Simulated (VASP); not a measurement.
# WSeS in VASP: notebook

Runs on WSeS. Level: PBE+D3(BJ). Tasks: single point.

Program: VASP 6.6.1. These are calculated values, not measurements. Logs are shortened: lines on timing, memory, paths and dates and some standing lists are left out, and cuts for length are marked.

**1. The cell of the first run**

The cell holds a slab with vacuum, 3 atoms: a = 3.179 Å, b = 3.179 Å, c = 32.000 Å, α = 90.00°, β = 90.00°, γ = 120.00°.

**2. Single point, PBE+D3(BJ)**

File INCAR:

```
SYSTEM = WSeS
PREC = Accurate
ENCUT = 400
EDIFF = 1E-6
ISMEAR = 0
SIGMA = 0.02
LREAL = .False.
LASPH = .True.
NELM = 120
ALGO = Normal
ISIF = 2
LWAVE = .False.
LCHARG = .False.
LDIPOL = .True.
IDIPOL = 3
DIPOL = 0.5 0.5 0.500
GGA = PE
IVDW = 12
NBANDS = 20
GGA_COMPAT = .False.
NELMDL = -8
```

File KPOINTS:

```
Automatic mesh
0
Gamma
  12 12 1
  0 0 0
```

File POSCAR:

```
WSeS
1.0
    3.1790000000      0.0000000000      0.0000000000
   -1.5895000000      2.7530947586      0.0000000000
    0.0000000000      0.0000000000     32.0000000000
W S Se
1 1 1
Direct
    0.0000000000      0.0000000000      0.5017373861
    0.3333333333      0.6666666667      0.5482711738
    0.3333333333      0.6666666667      0.4498961738
```

Potentials or basis: VASP PAW PBE potentials, release 64 (W_sv, S, Se).

Command:

```bash
$ cat potpaw_PBE.64/W_sv/POTCAR potpaw_PBE.64/S/POTCAR potpaw_PBE.64/Se/POTCAR > POTCAR
$ mpirun -np 1 vasp_std > vasp.out
```

OUTCAR:

```text
SYSTEM = WSeS
   PREC = Accurate
   ENCUT = 400
   EDIFF = 1E-6
   ISMEAR = 0
   LREAL = .False.
   LASPH = .True.
   NELM = 120
   ISIF = 2
   GGA = PE
   IVDW = 12
   NELMDL = -8
 IVDW          = 12

 ion  position               nearest neighbor table
   1  0.000  0.000  0.502-   2 2.36   2 2.36   2 2.36   3 2.47   3 2.47   3 2.47
   2  0.333  0.667  0.548-   1 2.36   1 2.36   1 2.36
   3  0.333  0.667  0.450-   1 2.47   1 2.47   1 2.47

  LATTYP: Found a hexagonal cell.
 ALAT       =     3.1790000000
 C/A-ratio  =    10.0660585090

  Lattice vectors:

 A1 = (   3.1790000000,   0.0000000000,   0.0000000000)
 A2 = (  -1.5895000000,   2.7530947586,   0.0000000000)
 A3 = (   0.0000000000,   0.0000000000,  32.0000000000)

Analysis of symmetry for initial positions (statically):
=====================================================================
 Subroutine PRICEL returns:
 Original cell was already a primitive cell.

 Routine SETGRP: Setting up the symmetry group for a
 hexagonal supercell.

 Subroutine GETGRP returns: Found  6 space group operations
 (whereof  6 operations were pure point group operations)
 out of a pool of 24 trial point group operations.

The static configuration has the point symmetry C_3v.

Analysis of symmetry for dynamics (positions and initial velocities):
=====================================================================
 Subroutine PRICEL returns:
 Original cell was already a primitive cell.

 Routine SETGRP: Setting up the symmetry group for a
 hexagonal supercell.

 Subroutine GETGRP returns: Found  6 space group operations
 (whereof  6 operations were pure point group operations)
 out of a pool of 24 trial point group operations.

The dynamic configuration has the point symmetry C_3v.

 Subroutine INISYM returns: Found  6 space group operations
 (whereof  6 operations are pure point group operations),
 and found     1 'primitive' translations

----------------------------------------------------------------------------------------

                                     Primitive cell

  volume of cell :     280.0668

  direct lattice vectors                    reciprocal lattice vectors
     3.179000000  0.000000000  0.000000000     0.314564328  0.181613800  0.000000000
    -1.589500000  2.753094759  0.000000000     0.000000000  0.363227599  0.000000000
     0.000000000  0.000000000 32.000000000     0.000000000  0.000000000  0.031250000

  length of vectors
     3.179000000  3.179000000 32.000000000     0.363227599  0.363227599  0.031250000

  position of ions in fractional coordinates (direct lattice)
     0.000000000  0.000000000  0.501737386
     0.333333333  0.666666667  0.548271174
     0.333333333  0.666666667  0.449896174

  ion indices of the primitive-cell ions
   primitive index   ion index
                 1           1
                 2           2
                 3           3

----------------------------------------------------------------------------------------

 KPOINTS: Automatic mesh

Automatic generation of k-mesh.
 Grid dimensions read from file:
 generate k-points for:   12   12    1

 Generating k-lattice:

  Cartesian coordinates                     Fractional coordinates (reciprocal lattice)
     0.026213694  0.015134483  0.000000000     0.083333333  0.000000000  0.000000000
     0.000000000  0.030268967  0.000000000     0.000000000  0.083333333  0.000000000
     0.000000000  0.000000000  0.031250000     0.000000000  0.000000000  1.000000000

  Length of vectors
     0.030268967  0.030268967  0.031250000

  Shift w.r.t. Gamma in fractional coordinates (k-lattice)
     0.000000000  0.000000000  0.000000000

 Subroutine IBZKPT returns following result:
 ===========================================

 Found     19 irreducible k-points:

 Following reciprocal coordinates:
            Coordinates               Weight
  0.000000  0.000000  0.000000      1.000000
  0.083333  0.000000  0.000000      6.000000
  0.166667  0.000000  0.000000      6.000000
  0.250000  0.000000  0.000000      6.000000
  0.333333  0.000000  0.000000      6.000000
  0.416667  0.000000  0.000000      6.000000
[... 11 lines left out ...]
  0.333333  0.250000  0.000000     12.000000
  0.333333  0.333333  0.000000      2.000000
   k-points           NKPTS =     19   k-points in BZ     NKDIM =     19   number of bands    NBANDS=     20
   number of dos      NEDOS =    301   number of ions     NIONS =      3
   total plane-waves  NPLWV = 120960
   dimension x,y,z NGX =    24 NGY =   24 NGZ =  210
   dimension x,y,z NGXF=    48 NGYF=   48 NGZF=  420
   ions per type =               1   1   1
   NGX,Y,Z   is equivalent  to a cutoff of  12.55, 12.55, 10.91 a.u.
   NGXF,Y,Z  is equivalent  to a cutoff of  25.10, 25.10, 21.82 a.u.
 SYSTEM =  WSeS
   PREC   = accura    normal or accurate (medium, high low for compatibility)
   ISTART =      0    job   : 0-new  1-cont  2-samecut
   ICHARG =      2    charge: 1-file 2-atom 10-const
   ISPIN  =      1    spin polarized calculation?
   LNONCOLLINEAR =      F non collinear calculations
   LSORBIT =      F    spin-orbit coupling
   LASPH  =      T    aspherical Exc in radial PAW
   ENCUT  =  400.0 eV  29.40 Ry    5.42 a.u.   5.18  5.18 52.18*2*pi/ulx,y,z
   NELM   =    120;   NELMIN=  2; NELMDL= -8     # of ELM steps
   EDIFF  = 0.1E-05   stopping-criterion for ELM
   LREAL  =      F    real-space projection
   EDIFFG = 0.1E-04   stopping-criterion for IOM
   NSW    =      0    number of steps for IOM
   IBRION =     -1    ionic relax: 0-MD 1-quasi-New 2-CG
   NFREE  =      0    steps in history (QN), initial steepest desc. (CG)
   ISIF   =      2    stress and relaxation
   ISYM   =      2    0-nonsym 1-usesym 2-fastsym
   POTIM  = 0.5000    time-step for ionic-motion
   TEBEG  =    0.0;   TEEND  =   0.0 temperature during run
   PSTRESS=    0.0 pullay stress
   NELECT =      26.0000    total number of electrons
   NUPDOWN=      -1.0000    fix difference up-down
   EMIN   =  10.00;   EMAX   =-10.00  energy-range for DOS
   EFERMI =   0.00;   METHOD = LEGACY
   ISMEAR =     0;   SIGMA  =   0.02  broadening in eV -4-tet -1-fermi 0-gaus
   EFERMI_NEDOS =   21; number of points for ismear=-14 and -15
   IALGO  =     38    algorithm
   IMIX   =      4    mixing-type and parameters
     AMIX     =   0.40;   BMIX     =  1.00
     AMIX_MAG =   1.60;   BMIX_MAG =  1.00
  volume/ion in A,a.u.               =      93.36       629.99
  Fermi-wavevector in a.u.,A,eV,Ry     =   0.741274  1.400805  7.476225  0.549487
  Thomas-Fermi vector in A             =   1.835876
   LORBIT       =      0    0 simple, 1 ext, 2 COOP (PROOUT), +10 PAW based schemes
   GGA     = PE    functional components
   LHFCALC =     F    Hartree Fock is set to
   AEXX    =    0.0000 exact exchange contribution
   IVDW    =    12    specifies the selected vdW correction
   LEPSILON=     F    determine dielectric tensor
   LRPA    =     F    only Hartree local field effects (RPA)
 non-spin polarized calculation
 Gauss-broadening in eV      SIGMA  =   0.02
  energy-cutoff  :      400.00
  volume of cell :      280.07
 maximum number of plane-waves:      5121
 NGX is ok and might be reduce to    24
   NGX = 11   NGY = 11   NGZ =105

 number of electron      25.9999998 magnetization

 dipolmoment           0.000000      0.000000      0.033218 electrons x Angstroem

 Free energy of the ion-electron system (eV)
  ---------------------------------------------------
  ext. energy  EPLUGINS =         0.00000000
  ---------------------------------------------------
  free energy    TOTEN  =       -22.44180317 eV

  energy without entropy =      -22.44180317  energy(sigma->0) =      -22.44180317

 E-fermi :  -2.9468     XC(G=0):  -2.5044

 val. band max:       -3.0670484498   @ k =   0.3333   0.3333   0.0000
 cond. band min:      -1.2436195946   @ k =   0.3333   0.3333   0.0000
 fundamental gap:      1.8234288552
 Fermi energy:        -2.9467673172

 k-point     1 :       0.0000    0.0000    0.0000
  band No.  band energies     occupation
      1     -76.8825      2.00000
      2     -41.1991      2.00000
      3     -41.0140      2.00000
      4     -41.0140      2.00000
      5     -18.2478      2.00000
      6     -16.4950      2.00000
[... 12 lines left out ...]
     19       2.1741      0.00000
     20       2.2913      0.00000

 k-point     2 :       0.0833    0.0000    0.0000
  band No.  band energies     occupation
      1     -76.8813      2.00000
      2     -41.1946      2.00000
      3     -41.0380      2.00000
      4     -41.0195      2.00000
      5     -18.1275      2.00000
      6     -16.4466      2.00000
[... 12 lines left out ...]
     19       2.3528      0.00000
     20       2.4659      0.00000

 k-point     3 :       0.1667    0.0000    0.0000
  band No.  band energies     occupation
      1     -76.8780      2.00000
      2     -41.1821      2.00000
      3     -41.1031      2.00000
      4     -41.0346      2.00000
      5     -17.7833      2.00000
      6     -16.3093      2.00000
[... 12 lines left out ...]
     19       2.7753      0.00000
     20       2.8859      0.00000

 k-point     4 :       0.2500    0.0000    0.0000
  band No.  band energies     occupation
      1     -76.8737      2.00000
      2     -41.1908      2.00000
      3     -41.1649      2.00000
      4     -41.0551      2.00000
      5     -17.2670      2.00000
      6     -16.1078      2.00000
[... 12 lines left out ...]
     19       3.4373      0.00000
     20       3.4904      0.00000

 k-point     5 :       0.3333    0.0000    0.0000
  band No.  band energies     occupation
      1     -76.8693      2.00000
      2     -41.2772      2.00000
      3     -41.1477      2.00000
      4     -41.0754      2.00000
      5     -16.6735      2.00000
      6     -15.8861      2.00000
[... 12 lines left out ...]
     19       3.9287      0.00000
     20       4.2421      0.00000

 k-point     6 :       0.4167    0.0000    0.0000
  band No.  band energies     occupation
      1     -76.8660      2.00000
      2     -41.3397      2.00000
      3     -41.1351      2.00000
      4     -41.0903      2.00000
      5     -16.1621      2.00000
      6     -15.7071      2.00000
[... 12 lines left out ...]
     19       4.2257      0.00000
     20       4.5431      0.00000

 k-point     7 :       0.5000    0.0000    0.0000
  band No.  band energies     occupation
      1     -76.8649      2.00000
      2     -41.3623      2.00000
      3     -41.1305      2.00000
      4     -41.0957      2.00000
      5     -15.9507      2.00000
      6     -15.6369      2.00000
[... 12 lines left out ...]
     19       4.5330      0.00000
     20       4.8081      0.00000
[... 162 lines left out ...]
 k-point    15 :       0.3333    0.1667    0.0000
  band No.  band energies     occupation
      1     -76.8649      2.00000
      2     -41.3190      2.00000
      3     -41.1408      2.00000
      4     -41.1305      2.00000
      5     -15.9812      2.00000
      6     -15.6185      2.00000
[... 12 lines left out ...]
     19       4.8673      0.00000
     20       5.4448      0.00000

 k-point    16 :       0.4167    0.1667    0.0000
  band No.  band energies     occupation
      1     -76.8638      2.00000
      2     -41.3341      2.00000
      3     -41.1502      2.00000
      4     -41.1265      2.00000
      5     -15.7952      2.00000
      6     -15.5509      2.00000
[... 12 lines left out ...]
     19       5.5059      0.00000
     20       5.9403      0.00000

 k-point    17 :       0.2500    0.2500    0.0000
  band No.  band energies     occupation
      1     -76.8649      2.00000
      2     -41.2985      2.00000
      3     -41.1618      2.00000
      4     -41.1306      2.00000
      5     -15.9912      2.00000
      6     -15.6124      2.00000
[... 12 lines left out ...]
     19       4.9258      0.00000
     20       5.1827      0.00000

 k-point    18 :       0.3333    0.2500    0.0000
  band No.  band energies     occupation
      1     -76.8633      2.00000
      2     -41.3029      2.00000
      3     -41.1966      2.00000
      4     -41.1243      2.00000
      5     -15.7051      2.00000
      6     -15.4982      2.00000
[... 12 lines left out ...]
     19       4.6773      0.00000
     20       5.9190      0.00000

 k-point    19 :       0.3333    0.3333    0.0000
  band No.  band energies     occupation
      1     -76.8627      2.00000
      2     -41.2767      2.00000
      3     -41.2373      2.00000
      4     -41.1219      2.00000
      5     -15.6020      2.00000
      6     -15.4495      2.00000
[... 12 lines left out ...]
     19       3.9656      0.00000
     20       6.2303      0.00000

------------------------ aborting loop because EDIFF is reached ----------------------------------------

 vacuum level on the upper side and lower side of the slab       (xc-potential included)         0.329        -0.345

 Edisp (eV)   -1.01116

 E8    (eV) :    -0.4684

  FORCE on cell =-STRESS in cart. coord.  units (eV):
  Direction    XX          YY          ZZ          XY          YZ          ZX
  --------------------------------------------------------------------------------------
  -------------------------------------------------------------------------------------
  Total       3.14049     3.14049     4.75053     0.00000    -0.00000     0.00000
  in kB      17.96578    17.96578    27.17634     0.00000    -0.00000     0.00000
  external pressure =       21.04 kB  Pullay stress =        0.00 kB

 VOLUME and BASIS-vectors are now :
 -----------------------------------------------------------------------------
  energy-cutoff  :      400.00
  volume of cell :      280.07
      direct lattice vectors                 reciprocal lattice vectors
     3.179000000  0.000000000  0.000000000     0.314564328  0.181613800  0.000000000
    -1.589500000  2.753094759  0.000000000     0.000000000  0.363227599  0.000000000
     0.000000000  0.000000000 32.000000000     0.000000000  0.000000000  0.031250000

 POSITION                                       TOTAL-FORCE (eV/Angst)
 -----------------------------------------------------------------------------------
      0.00000      0.00000     16.05560        -0.000000     -0.000000      0.105406
     -0.00000      1.83540     17.54468         0.000000     -0.000000      1.462190
     -0.00000      1.83540     14.39668        -0.000000      0.000000     -1.567596
 -----------------------------------------------------------------------------------
    total drift:                                0.000000     -0.000000     -0.000752

  FREE ENERGIE OF THE ION-ELECTRON SYSTEM (eV)
  ---------------------------------------------------
  free  energy   TOTEN  =       -23.4529599466 eV

  energy  without entropy=      -23.4529599466  energy(sigma->0) =      -23.45295995

 vacuum level on the upper side and lower side of the slab         2.719         2.032
```

Wall time 3 min (1 thread of Intel Xeon 8481C, shared host); peak memory 0.38 GiB.

Results:

| Quantity | Value |
| --- | --- |
| Free energy | -23.4530 eV |
| Largest force | 1.568 eV/Å |
| Band gap on the k mesh | 1.82 eV |
| Dispersion energy per atom | -0.337 eV |

Forces in eV/Å, atoms in the order of the input:
```
W    0.000  0.000  0.105
S    0.000  0.000  1.462
Se   0.000  0.000 -1.568
```

Levels at points of the mesh, in eV from the valence-band top:
| k point | band 9 | band 10 | band 11 | band 12 | band 13 | band 14 | band 15 | band 16 | band 17 | band 18 |
| --- | --- | --- | --- | --- | --- | --- | --- | --- | --- | --- |
| (0.00, 0.00, 0.00) | -2.92 | -2.23 | -1.36 | -1.36 | -0.02 | 3.18 | 3.18 | 3.56 | 3.56 | 4.57 |
| (0.50, 0.00, 0.00) | -4.47 | -3.42 | -2.10 | -1.00 | -0.93 | 2.90 | 3.26 | 4.13 | 5.07 | 5.10 |

Caveat: spin-orbit coupling is left out, which moves the levels of the heavy elements.

**3. Single point, PBE+D3(BJ)**

This run uses another cell than the first one.

File INCAR:

```
SYSTEM = WSeS
ALGO     = Normal         ! electronic algorithm
DIPOL    = 0.5 0.5 0.500
EDIFF    = 1E-6           ! SCF threshold, eV
ENCUT    = 400            ! plane-wave cutoff, eV
GGA      = PE             ! functional
GGA_COMPAT= .False.      
IDIPOL   = 3            
ISIF     = 2              ! what is computed and relaxed
ISMEAR   = 0              ! smearing method
IVDW     = 12             ! dispersion correction
LASPH    = .True.         ! aspherical terms in the spheres
LCHARG   = .False.        ! write CHGCAR
LDIPOL   = .True.       
LREAL    = .False.        ! projectors in reciprocal space
LWAVE    = .False.        ! write WAVECAR
NBANDS   = 20             ! bands
NELM     = 120            ! most SCF steps
NELMDL   = -8           
PREC     = Accurate       ! precision mode
SIGMA    = 0.02           ! smearing width, eV
```

File KPOINTS:

```
k-points
0
Gamma
  12 12 1
  0 0 0
```

File POSCAR:

```
WSeS
1.0
    3.3500000000      0.0000000000      0.0000000000
   -1.6750000000      2.9011851027      0.0000000000
    0.0000000000      0.0000000000     32.0000000000
W S Se
1 1 1
Direct
    0.0000000000      0.0000000000      0.5017845932
    0.3333333333      0.6666666667      0.5491461738
    0.3333333333      0.6666666667      0.4490211738
```

Potentials or basis: VASP PAW PBE potentials, release 64 (W_sv, S, Se).

Command:

```bash
$ cat potpaw_PBE.64/W_sv/POTCAR potpaw_PBE.64/S/POTCAR potpaw_PBE.64/Se/POTCAR > POTCAR
$ mpirun -np 1 vasp_std > vasp.out
```

Wall time 2.8 min (1 thread of Intel Xeon 8481C, shared host); peak memory 0.38 GiB.

The run converged. Its results:

- Free energy: -23.4414 eV
- Largest force: 0.300 eV/Å
- Band gap on the k mesh: 1.15 eV (least direct gap 1.38 eV)
- Dispersion energy per atom: -0.300 eV

Forces in eV/Å, atoms in the order of the input:
```
W    0.000  0.000  0.064
S    0.000  0.000 -0.300
Se   0.000  0.000  0.236
```

Levels at points of the mesh, in eV from the valence-band top:
| k point | band 11 | band 12 | band 13 | band 14 | band 15 | band 16 |
| --- | --- | --- | --- | --- | --- | --- |
| (0.00, 0.00, 0.00) | -1.65 | -1.65 | 0.00 | 2.49 | 2.49 | 2.74 |
| (0.50, 0.00, 0.00) | -2.07 | -1.45 | -0.99 | 2.06 | 2.43 | 3.48 |

Caveat: spin-orbit coupling is left out, which moves the levels of the heavy elements.

**4. Single point, PBE+D3(BJ)**

File INCAR:

```
SYSTEM = WSeS
ALGO = Normal
DIPOL = 0.5 0.5 0.500
EDIFF = 1E-6
ENCUT = 400
GGA = PE
GGA_COMPAT = .FALSE.
IDIPOL = 3
ISIF = 2
ISMEAR = 0
IVDW = 12
LASPH = .TRUE.
LCHARG = .FALSE.
LDIPOL = .TRUE.
LREAL = .FALSE.
LWAVE = .FALSE.
NBANDS = 20
NELM = 120
NELMDL = -8
PREC = Accurate
SIGMA = 0.02
```

File KPOINTS:

```
k-points
0
G
  12 12 1
  0 0 0
```

File POSCAR:

```
WSeS
1.0
    3.1790000000      0.0000000000      0.0000000000
   -1.5895000000      2.7530947586      0.0000000000
    0.0000000000      0.0000000000     32.0000000000
W S Se
1 1 1
Direct
    0.0000000000      0.0000000000      0.5017845932
    0.3333333333      0.6666666667      0.5491461738
    0.3333333333      0.6666666667      0.4490211738
```

Command:

```bash
$ cat potpaw_PBE.64/W_sv/POTCAR potpaw_PBE.64/S/POTCAR potpaw_PBE.64/Se/POTCAR > POTCAR
$ mpirun -np 1 vasp_std > vasp.out
```

Wall time 3.6 min (1 thread of Intel Xeon (Emerald Rapids), shared host); peak memory 0.38 GiB.

The run converged. Its results:

| Item | Value |
| --- | --- |
| Free energy | -23.5206 eV |
| Largest force | 0.939 eV/Å |
| Band gap on the k mesh | 1.90 eV |
| Dispersion energy per atom | -0.335 eV |

Forces on the atoms (eV/Å):
```
W    0.000  0.000  0.064
S    0.000  0.000  0.875
Se   0.000  0.000 -0.939
```

Levels at points of the mesh, in eV from the valence-band top:
```csv
k point,band 10,band 11,band 12,band 13,band 14,band 15,band 16,band 17
"(0.00, 0.00, 0.00)",-2.34,-1.26,-1.26,-0.14,3.14,3.14,3.46,3.46
"(0.50, 0.00, 0.00)",-3.32,-2.19,-0.95,-0.94,2.91,3.20,4.05,4.91
```

Caveat: spin-orbit coupling is left out, which moves the levels of the heavy elements.

**5. Summary**

```tsv
cell	gap on the mesh (eV)	largest force (eV/Å)
a = 3.179, b = 3.179, c = 32.000 Å, angles 90.0, 90.0, 120.0°, 3 atoms, atomic positions A	1.82	1.57
a = 3.350, b = 3.350, c = 32.000 Å, angles 90.0, 90.0, 120.0°, 3 atoms, atomic positions B	1.15	0.30
a = 3.179, b = 3.179, c = 32.000 Å, angles 90.0, 90.0, 120.0°, 3 atoms, atomic positions B	1.90	0.94
```

Alike in all rows: task single point; level PBE+D3(BJ); potentials or basis VASP PAW PBE potentials, release 64 (W_sv, S, Se); no spin polarisation; k mesh 12 × 12 × 1; cutoff (eV) 400; smearing gaussian 0.02 eV.

Caveats: spin-orbit coupling is left out, which moves the levels of the heavy elements.

Absolute energies hang on the potentials; compare differences alone.
